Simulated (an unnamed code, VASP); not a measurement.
# One calculation of TaN, two programs

```
Ta N
1.0
     5.19100    0.00000    0.00000
    -2.59550    4.49554    0.00000
     0.00000    0.00000    2.90800
Ta N
3 3
Direct
  0.66667 0.33333 0.50000
  0.33333 0.66667 0.50000
  0.00000 0.00000 0.00000
  0.00000 0.50000 0.00000
  0.50000 0.50000 0.00000
  0.50000 0.00000 0.00000
```

Alike in both runs: task single point; functional B3LYP; k mesh 4 × 4 × 5; occupations fermi-dirac, width 0.05 eV; no spin polarisation.

|  | VASP | unnamed code |
| --- | --- | --- |
| version | VASP 6.6.1 | unnamed code |
| potentials or method | VASP PAW PBE potentials, release 64 (Ta_pv, N) | unnamed-code PAW |
| plane-wave cutoff (eV) | 520 | 420 |
| valence electrons in the cell | 48 | 54 |

VASP gave:

```
gap on the k mesh at the Fermi level (eV)                     : none
pressure (GPa)                                                : 12.8
traceless stress, the component that is largest in VASP (GPa) : -1.32
```

**Question.** Which values does the unnamed code return?

**Answer.** gap on the k mesh at the Fermi level (eV): none; pressure (GPa): 11.9; traceless stress, the component that is largest in VASP (GPa): -1.65.

VASP's potentials were made for PBE, not for B3LYP. A gap of «none» marks a metal or a gap that the smearing closes. The functional is the same, so the differences come from potentials, cutoffs and numerics. VASP's potentials hold 48 valence electrons a cell and the unnamed code's 54, so a difference there can come from the potentials and not from the codes.

The k mesh is coarse, so the values compare programs but aren't converged. Spin-orbit coupling is off throughout.

Run times:

|  | VASP | unnamed code |
| --- | --- | --- |
| wall time | not given | 26 s |
| run on | 2 cores (one MPI rank each) | 2 threads |
| processor | Intel Xeon Platinum 8488C (Sapphire Rapids) | Intel Xeon at 2.7 GHz |
| launch command | `mpirun -np 2 vasp_std > vasp.out` | `dft run input.yaml --threads 2 --pin off --max-ram 5632MiB --backend cpu --events-out ev --progress --plain --runs-dir out` |

Each time is that of a single run on a shared host, so it is rough. A time includes anything else that the run computed. The unnamed code was a development build.
